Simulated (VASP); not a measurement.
# Ge (I4_1/amd) in VASP: further runs, part 2 of 2

VASP 6.6.1.

## (4) Electric field gradients, PBE (equal xx and yy strain of -1 %)

INCAR reads:

```
SYSTEM = Ge
  PREC = Accurate
  ENCUT = 410
  EDIFF = 1E-8
  ISMEAR = -1
  SIGMA = 0.05
  LREAL = .FALSE.
  LASPH = .TRUE.
  NELM = 120
  ALGO = Normal
  ISIF = 2
  LWAVE = .FALSE.
  LCHARG = .FALSE.
  GGA = PE
  LEFG = .TRUE.
  NBANDS = 21
  GGA_COMPAT = .FALSE.
```

KPOINTS reads:

```
regular mesh
0
G
  10 10 10
  0 0 0
```

POSCAR reads:

```
Ge
1.0
    0.0000000000      2.8004823000      2.8287700000
    2.8004823000      0.0000000000      2.8287700000
    2.8004823000      2.8004823000      0.0000000000
Ge
2
Direct
    0.5000000000      0.5000000000      0.5000000000
    0.7500000000      0.7500000000      0.7500000000
```

Potentials or basis: VASP PAW PBE potentials, release 64 (Ge_d).

Started as:

```sh
$ cat potpaw_PBE.64/Ge_d/POTCAR > POTCAR
$ mpirun -np 1 vasp_std > vasp.out
```

OUTCAR:

```text
SYSTEM = Ge
   PREC = Accurate
   ENCUT = 410
   EDIFF = 1E-8
   ISMEAR = -1
   LREAL = .FALSE.
   LASPH = .TRUE.
   NELM = 120
   ISIF = 2
   GGA = PE

 ion  position               nearest neighbor table
   1  0.500  0.500  0.500-   2 2.43   2 2.43   2 2.43   2 2.43
   2  0.750  0.750  0.750-   1 2.43   1 2.43   1 2.43   1 2.43

  LATTYP: Found a body centered tetragonal cell.
 ALAT       =     3.9604800498
 C/A-ratio  =     1.4284985479

  Lattice vectors:

 A1 = (  -2.8004823000,   0.0000000000,   2.8287700000)
 A2 = (   2.8004823000,   0.0000000000,   2.8287700000)
 A3 = (   0.0000000000,   2.8004823000,  -2.8287700000)

Analysis of symmetry for initial positions (statically):
=====================================================================
 Subroutine PRICEL returns:
 Original cell was already a primitive cell.

 Routine SETGRP: Setting up the symmetry group for a
 body centered tetragonal supercell.

 Subroutine GETGRP returns: Found 16 space group operations
 (whereof  8 operations were pure point group operations)
 out of a pool of 16 trial point group operations.

The static configuration has the point symmetry D_2d.
 The point group associated with its full space group is D_4h.

Analysis of symmetry for dynamics (positions and initial velocities):
=====================================================================
 Subroutine PRICEL returns:
 Original cell was already a primitive cell.

 Routine SETGRP: Setting up the symmetry group for a
 body centered tetragonal supercell.

 Subroutine GETGRP returns: Found 16 space group operations
 (whereof  8 operations were pure point group operations)
 out of a pool of 16 trial point group operations.

The dynamic configuration has the point symmetry D_2d.
 The point group associated with its full space group is D_4h.

 Subroutine INISYM returns: Found 16 space group operations
 (whereof  8 operations are pure point group operations),
 and found     1 'primitive' translations

----------------------------------------------------------------------------------------

                                     Primitive cell

  volume of cell :      44.3704

  direct lattice vectors                    reciprocal lattice vectors
     0.000000000  2.800482300  2.828770000    -0.178540675  0.178540675  0.176755268
     2.800482300  0.000000000  2.828770000     0.178540675 -0.178540675  0.176755268
     2.800482300  2.800482300  0.000000000     0.178540675  0.178540675 -0.176755268

  length of vectors
     3.980532731  3.980532731  3.960480050     0.308214163  0.308214163  0.308214163

  position of ions in fractional coordinates (direct lattice)
     0.500000000  0.500000000  0.500000000
     0.750000000  0.750000000  0.750000000

  ion indices of the primitive-cell ions
   primitive index   ion index
                 1           1
                 2           2

----------------------------------------------------------------------------------------

 KPOINTS: regular mesh

Automatic generation of k-mesh.
 Grid dimensions read from file:
[... 71 lines left out ...]
   ISIF   =      2    stress and relaxation
   ISYM   =      2    0-nonsym 1-usesym 2-fastsym
   POTIM  = 0.5000    time-step for ionic-motion
   TEBEG  =    0.0;   TEEND  =   0.0 temperature during run
   PSTRESS=    0.0 pullay stress
   NELECT =      28.0000    total number of electrons
   NUPDOWN=      -1.0000    fix difference up-down
   EMIN   =  10.00;   EMAX   =-10.00  energy-range for DOS
   EFERMI =   0.00;   METHOD = LEGACY
   ISMEAR =    -1;   SIGMA  =   0.05  broadening in eV -4-tet -1-fermi 0-gaus
   EFERMI_NEDOS =   21; number of points for ismear=-14 and -15
   IALGO  =     38    algorithm
   IMIX   =      4    mixing-type and parameters
     AMIX     =   0.40;   BMIX     =  1.00
     AMIX_MAG =   1.60;   BMIX_MAG =  1.00
  volume/ion in A,a.u.               =      22.19       149.71
  Fermi-wavevector in a.u.,A,eV,Ry     =   1.404203  2.653558 26.827759  1.971785
  Thomas-Fermi vector in A             =   2.526788
   LORBIT       =      0    0 simple, 1 ext, 2 COOP (PROOUT), +10 PAW based schemes
   GGA     = PE    functional components
   LHFCALC =     F    Hartree Fock is set to
   AEXX    =    0.0000 exact exchange contribution
   IVDW    =     0    specifies the selected vdW correction
   LEPSILON=     F    determine dielectric tensor
   LRPA    =     F    only Hartree local field effects (RPA)
 non-spin polarized calculation
  energy-cutoff  :      410.00
  volume of cell :       44.37
 maximum number of plane-waves:       869
 NGX is ok and might be reduce to    28

 number of electron      28.0000010 magnetization

 Free energy of the ion-electron system (eV)
  ---------------------------------------------------
  ext. energy  EPLUGINS =         0.00000000
  ---------------------------------------------------
  free energy    TOTEN  =        -8.98080764 eV

  energy without entropy =       -8.98050470  energy(sigma->0) =       -8.98065617

 E-fermi :   5.2967     XC(G=0): -10.0211

 val. band max:        5.2177300462   @ k =   0.0000   0.0000   0.0000
 cond. band min:       5.4112164032   @ k =   0.0000   0.0000   0.0000
 fundamental gap:      0.1934863570
 Fermi energy:         5.2967257088

 k-point     1 :       0.0000    0.0000    0.0000
  band No.  band energies     occupation
      1     -19.6505      2.00000
      2     -19.6505      2.00000
      3     -19.6479      2.00000
      4     -19.6128      2.00000
      5     -19.6118      2.00000
      6     -19.3939      2.00000
[... 565 lines left out ...]
     20      16.9332      0.00000
     21      17.0818      0.00000

 [... further k-points ...]

------------------------ aborting loop because EDIFF is reached ----------------------------------------

  FORCE on cell =-STRESS in cart. coord.  units (eV):
  Direction    XX          YY          ZZ          XY          YZ          ZX
  --------------------------------------------------------------------------------------
  -------------------------------------------------------------------------------------
  Total        1.3979775      1.3979775      1.1947152      0.0000000      0.0000000      0.0000000
  in kB       50.4797833     50.4797833     43.1401539      0.0000000      0.0000000      0.0000000
  external PRESSURE =      48.0332402 kB  Pullay stress =       0.0000000 kB

 VOLUME and BASIS-vectors are now :
 -----------------------------------------------------------------------------
  energy-cutoff  :      410.00
  volume of cell :       44.37
      direct lattice vectors                 reciprocal lattice vectors
     0.000000000  2.800482300  2.828770000    -0.178540675  0.178540675  0.176755268
     2.800482300  0.000000000  2.828770000     0.178540675 -0.178540675  0.176755268
     2.800482300  2.800482300  0.000000000     0.178540675  0.178540675 -0.176755268

 POSITION                                       TOTAL-FORCE (eV/Angst)
 -----------------------------------------------------------------------------------
      2.80048      2.80048      2.82877         0.000000      0.000000     -0.000000
      4.20072      4.20072      4.24315        -0.000000     -0.000000      0.000000
 -----------------------------------------------------------------------------------
    total drift:                                0.000000      0.000000      0.000000

  FREE ENERGIE OF THE ION-ELECTRON SYSTEM (eV)
  ---------------------------------------------------
  free  energy   TOTEN  =        -8.9808076439 eV

  energy  without entropy=       -8.9805047047  energy(sigma->0) =       -8.98065617

 Electric field gradients (V/A^2)
---------------------------------------------------------------------
 ion       V_xx      V_yy      V_zz      V_xy      V_xz      V_yz
---------------------------------------------------------------------
   1       0.104     0.104    -0.207    -0.003    -0.003    -0.003
   2       0.104     0.104    -0.207    -0.003    -0.003    -0.003
---------------------------------------------------------------------

 Electric field gradients after diagonalization (V/A^2)
 (convention: |V_zz| > |V_xx| > |V_yy|)
----------------------------------------------------------------------
 ion       V_xx      V_yy      V_zz     asymmetry (V_yy - V_xx)/ V_zz
----------------------------------------------------------------------
   1       0.107     0.101    -0.207       0.027
   2       0.107     0.101    -0.207       0.027
----------------------------------------------------------------------

           NMR quadrupolar parameters

 Cq : quadrupolar parameter    Cq=e*Q*V_zz/h
 eta: asymmetry parameters     (V_yy - V_xx)/ V_zz
 Q  : nuclear electric quadrupole moment in mb (millibarn)
----------------------------------------------------------------------
 ion       Cq(MHz)       eta       Q (mb)
----------------------------------------------------------------------
   1      -0.001       0.027       1.000
   2      -0.001       0.027       1.000
----------------------------------------------------------------------
```

OSZICAR:

```text
N       E                     dE             d eps       ncg     rms          rms(c)
DAV:   1     0.177810815712E+03    0.17781E+03   -0.12920E+04  4803   0.325E+03
DAV:   2     0.162094738005E+02   -0.16160E+03   -0.15668E+03  4284   0.560E+02
DAV:   3    -0.831407666076E+01   -0.24524E+02   -0.24386E+02  4914   0.134E+02
DAV:   4    -0.906191661876E+01   -0.74784E+00   -0.74751E+00  4839   0.280E+01
DAV:   5    -0.907349351507E+01   -0.11577E-01   -0.11577E-01  4924   0.379E+00    0.329E+00
DAV:   6    -0.901103554681E+01    0.62458E-01   -0.21895E-02  4892   0.138E+00    0.195E+00
DAV:   7    -0.897892400776E+01    0.32112E-01   -0.50169E-02  4788   0.191E+00    0.146E-01
DAV:   8    -0.898059962084E+01   -0.16756E-02   -0.56145E-03  4809   0.845E-01    0.437E-02
DAV:   9    -0.898079737331E+01   -0.19775E-03   -0.25251E-04  4794   0.166E-01    0.141E-02
DAV:  10    -0.898080574592E+01   -0.83726E-05   -0.21995E-05  5325   0.549E-02    0.637E-03
DAV:  11    -0.898080753973E+01   -0.17938E-05   -0.39835E-06  4689   0.246E-02    0.192E-03
DAV:  12    -0.898080768635E+01   -0.14662E-06   -0.20511E-07  4769   0.364E-03    0.497E-04
DAV:  13    -0.898080767292E+01    0.13428E-07   -0.10989E-08  4015   0.155E-03    0.160E-04
DAV:  14    -0.898080764210E+01    0.30824E-07   -0.14977E-09  2752   0.372E-04    0.264E-05
DAV:  15    -0.898080764390E+01   -0.18017E-08   -0.16491E-10  2362   0.134E-04
   1 F= -.89808076E+01 E0= -.89806562E+01  d E =-.302939E-03
```

stdout:

```text
POSCAR found type information on POSCAR Ge
 POSCAR found :  1 types and       2 ions
 scaLAPACK will be used
 LDA part: xc-table for (Slater+PW92), standard interpolation
 POSCAR, INCAR and KPOINTS ok, starting setup
 FFT: planning ... GRIDC
 FFT: planning ... GRID_SOFT
 FFT: planning ... GRID
 WAVECAR not read
 entering main loop
ion   1

ion   2
```

It took 72 s on 1 thread of Intel Xeon 8259CL, shared host; peak memory 0.19 GiB.

What came out:

| Property | Result |
| --- | --- |
| Free energy | -8.9808 eV |
| Pressure | 4.8 GPa |
| Band gap on the k mesh | 0.19 eV |
| Largest electric field gradient by atom | Ge -0.21 V/Å² |

Caveat: the cell differs from its parent crystal (equal xx and yy strain of -1 %); the cell stands under pressure; without QUAD_EFG the Cq values of the log hold for a quadrupole moment of 1 mb, not for the nuclei. A k mesh can miss the band edges.

## (5) Electric field gradients, PBE (zz strain of -2 %)

INCAR reads:

```
SYSTEM = Ge
PREC = Accurate
ENCUT = 410
EDIFF = 1E-8
ISMEAR = -1
SIGMA = 0.05
LREAL = .False.
LASPH = .True.
NELM = 120
ALGO = Normal
ISIF = 2
LWAVE = .False.
LCHARG = .False.
GGA = PE
LEFG = .True.
NBANDS = 21
GGA_COMPAT = .False.
```

KPOINTS reads:

```
regular mesh
0
Gamma
  10 10 10
  0 0 0
```

POSCAR reads:

```
Ge
1.0
    0.0000000000      2.8287700000      2.7721946000
    2.8287700000      0.0000000000      2.7721946000
    2.8287700000      2.8287700000      0.0000000000
Ge
2
Direct
    0.5000000000      0.5000000000      0.5000000000
    0.7500000000      0.7500000000      0.7500000000
```

Potentials or basis: VASP PAW PBE potentials, release 64 (Ge_d).

Started as:

```sh
$ cat potpaw_PBE.64/Ge_d/POTCAR > POTCAR
$ mpirun -np 1 vasp_std > vasp.out
```

OUTCAR:

```text
SYSTEM = Ge
   PREC = Accurate
   ENCUT = 410
   EDIFF = 1E-8
   ISMEAR = -1
   LREAL = .False.
   LASPH = .True.
   NELM = 120
   ISIF = 2
   GGA = PE

 ion  position               nearest neighbor table
   1  0.500  0.500  0.500-   2 2.43   2 2.43   2 2.43   2 2.43
   2  0.750  0.750  0.750-   1 2.43   1 2.43   1 2.43   1 2.43

  LATTYP: Found a body centered tetragonal cell.
 ALAT       =     4.0004848988
 C/A-ratio  =     1.3859292911

  Lattice vectors:

 A1 = (   0.0000000000,  -2.8287700000,  -2.7721946000)
 A2 = (   0.0000000000,   2.8287700000,  -2.7721946000)
 A3 = (   2.8287700000,   0.0000000000,   2.7721946000)

Analysis of symmetry for initial positions (statically):
=====================================================================
 Subroutine PRICEL returns:
 Original cell was already a primitive cell.

 Routine SETGRP: Setting up the symmetry group for a
 body centered tetragonal supercell.

 Subroutine GETGRP returns: Found 16 space group operations
 (whereof  8 operations were pure point group operations)
 out of a pool of 16 trial point group operations.

The static configuration has the point symmetry D_2d.
 The point group associated with its full space group is D_4h.

Analysis of symmetry for dynamics (positions and initial velocities):
=====================================================================
 Subroutine PRICEL returns:
 Original cell was already a primitive cell.

 Routine SETGRP: Setting up the symmetry group for a
 body centered tetragonal supercell.

 Subroutine GETGRP returns: Found 16 space group operations
 (whereof  8 operations were pure point group operations)
[... 159 lines left out ...]
  band No.  band energies     occupation
      1     -19.6521      2.00000
      2     -19.6469      2.00000
      3     -19.6469      2.00000
      4     -19.6123      2.00000
      5     -19.6103      2.00000
      6     -19.3931      2.00000
[... 565 lines left out ...]
     20      16.9722      0.00000
     21      17.1400      0.00000

 [... further k-points ...]

------------------------ aborting loop because EDIFF is reached ----------------------------------------

  FORCE on cell =-STRESS in cart. coord.  units (eV):
  Direction    XX          YY          ZZ          XY          YZ          ZX
  --------------------------------------------------------------------------------------
  -------------------------------------------------------------------------------------
  Total        1.2047090      1.2047090      1.5877423      0.0000000     -0.0000000      0.0000000
  in kB       43.5054586     43.5054586     57.3378781      0.0000000     -0.0000000      0.0000000
  external PRESSURE =      48.1162651 kB  Pullay stress =       0.0000000 kB

 VOLUME and BASIS-vectors are now :
 -----------------------------------------------------------------------------
  energy-cutoff  :      410.00
  volume of cell :       44.37
      direct lattice vectors                 reciprocal lattice vectors
     0.000000000  2.828770000  2.772194600    -0.176755268  0.176755268  0.180362519
     2.828770000  0.000000000  2.772194600     0.176755268 -0.176755268  0.180362519
     2.828770000  2.828770000  0.000000000     0.176755268  0.176755268 -0.180362519

 POSITION                                       TOTAL-FORCE (eV/Angst)
 -----------------------------------------------------------------------------------
      2.82877      2.82877      2.77219         0.000000      0.000000     -0.000000
      4.24315      4.24315      4.15829         0.000000      0.000000      0.000000
 -----------------------------------------------------------------------------------
    total drift:                                0.000000      0.000000      0.000000

  FREE ENERGIE OF THE ION-ELECTRON SYSTEM (eV)
  ---------------------------------------------------
  free  energy   TOTEN  =        -8.9787178700 eV

  energy  without entropy=       -8.9783816079  energy(sigma->0) =       -8.97854974

 Electric field gradients (V/A^2)
---------------------------------------------------------------------
 ion       V_xx      V_yy      V_zz      V_xy      V_xz      V_yz
---------------------------------------------------------------------
   1      -0.349    -0.349     0.698    -0.002    -0.003    -0.003
   2      -0.349    -0.349     0.698    -0.002    -0.003    -0.003
---------------------------------------------------------------------

 Electric field gradients after diagonalization (V/A^2)
 (convention: |V_zz| > |V_xx| > |V_yy|)
----------------------------------------------------------------------
 ion       V_xx      V_yy      V_zz     asymmetry (V_yy - V_xx)/ V_zz
----------------------------------------------------------------------
   1      -0.351    -0.347     0.698       0.006
   2      -0.351    -0.347     0.698       0.006
----------------------------------------------------------------------

           NMR quadrupolar parameters

 Cq : quadrupolar parameter    Cq=e*Q*V_zz/h
 eta: asymmetry parameters     (V_yy - V_xx)/ V_zz
 Q  : nuclear electric quadrupole moment in mb (millibarn)
----------------------------------------------------------------------
 ion       Cq(MHz)       eta       Q (mb)
----------------------------------------------------------------------
   1       0.002       0.006       1.000
   2       0.002       0.006       1.000
----------------------------------------------------------------------
```

OSZICAR:

```text
N       E                     dE             d eps       ncg     rms          rms(c)
DAV:   1     0.178585600379E+03    0.17859E+03   -0.12959E+04  4823   0.326E+03
DAV:   2     0.158198567413E+02   -0.16277E+03   -0.15769E+03  4309   0.561E+02
DAV:   3    -0.833969666973E+01   -0.24160E+02   -0.24041E+02  4919   0.134E+02
DAV:   4    -0.906019738516E+01   -0.72050E+00   -0.72018E+00  4834   0.276E+01
DAV:   5    -0.907141288664E+01   -0.11216E-01   -0.11215E-01  4914   0.373E+00    0.329E+00
DAV:   6    -0.900894644475E+01    0.62466E-01   -0.21859E-02  4857   0.138E+00    0.195E+00
DAV:   7    -0.897683836358E+01    0.32108E-01   -0.50140E-02  4842   0.192E+00    0.146E-01
DAV:   8    -0.897851016718E+01   -0.16718E-02   -0.56036E-03  4824   0.846E-01    0.436E-02
DAV:   9    -0.897870776738E+01   -0.19760E-03   -0.25220E-04  4779   0.165E-01    0.140E-02
DAV:  10    -0.897871593897E+01   -0.81716E-05   -0.21418E-05  5377   0.542E-02    0.634E-03
DAV:  11    -0.897871776967E+01   -0.18307E-05   -0.39737E-06  4699   0.241E-02    0.193E-03
DAV:  12    -0.897871791313E+01   -0.14345E-06   -0.20358E-07  4784   0.367E-03    0.503E-04
DAV:  13    -0.897871789823E+01    0.14897E-07   -0.10977E-08  3926   0.155E-03    0.158E-04
DAV:  14    -0.897871786736E+01    0.30871E-07   -0.15165E-09  2812   0.386E-04    0.268E-05
DAV:  15    -0.897871787004E+01   -0.26830E-08   -0.17222E-10  2372   0.141E-04
   1 F= -.89787179E+01 E0= -.89785497E+01  d E =-.336262E-03
```

stdout:

```text
POSCAR found type information on POSCAR Ge
 POSCAR found :  1 types and       2 ions
 scaLAPACK will be used
 LDA part: xc-table for (Slater+PW92), standard interpolation
 POSCAR, INCAR and KPOINTS ok, starting setup
 FFT: planning ... GRIDC
 FFT: planning ... GRID_SOFT
 FFT: planning ... GRID
 WAVECAR not read
 entering main loop
ion   1

ion   2
```

It took 78 s on 1 thread of Intel Xeon 8259CL, shared host; peak memory 0.19 GiB.

Results:

```
Free energy                             : -8.9787 eV
Pressure                                : 4.8 GPa
Band gap on the k mesh                  : 0.11 eV
Largest electric field gradient by atom : Ge +0.7 V/Å²
```

Stress tensor (GPa, compression positive):
```
4.35 0.00 0.00
0.00 4.35 0.00
0.00 0.00 5.73
```

Electric field gradients, principal values (V/Å²):
```csv
atom,least,middle,greatest (by size)
1 Ge,-0.347,-0.351,0.698
2 Ge,-0.347,-0.351,0.698
```

Caveat: the cell differs from its parent crystal (zz strain of -2 %); the cell stands under pressure; without QUAD_EFG the Cq values of the log hold for a quadrupole moment of 1 mb, not for the nuclei. A k mesh can miss the band edges.

## (6) Summary

```csv
cell,gap on the mesh (eV),pressure (GPa)
"a = 3.941, b = 3.941, c = 4.000 Å, angles 59.5, 59.5, 61.0°, 2 atoms",0.11,5.7
"a = 3.981, b = 3.981, c = 3.960 Å, angles 60.2, 60.2, 59.7°, 2 atoms",0.19,4.8
"a = 3.961, b = 3.961, c = 4.000 Å, angles 59.7, 59.7, 60.7°, 2 atoms",0.11,4.8
```

Alike in all rows: task electric field gradients; level PBE; potentials or basis VASP PAW PBE potentials, release 64 (Ge_d); no spin polarisation; k mesh 10 × 10 × 10; cutoff (eV) 410; smearing fermi-dirac 0.05 eV.

Caveats: the cell stands under pressure.

Absolute energies hang on the potentials; compare differences alone.

The gap in the log of VASP goes by the Fermi energy; the results here count the filled bands.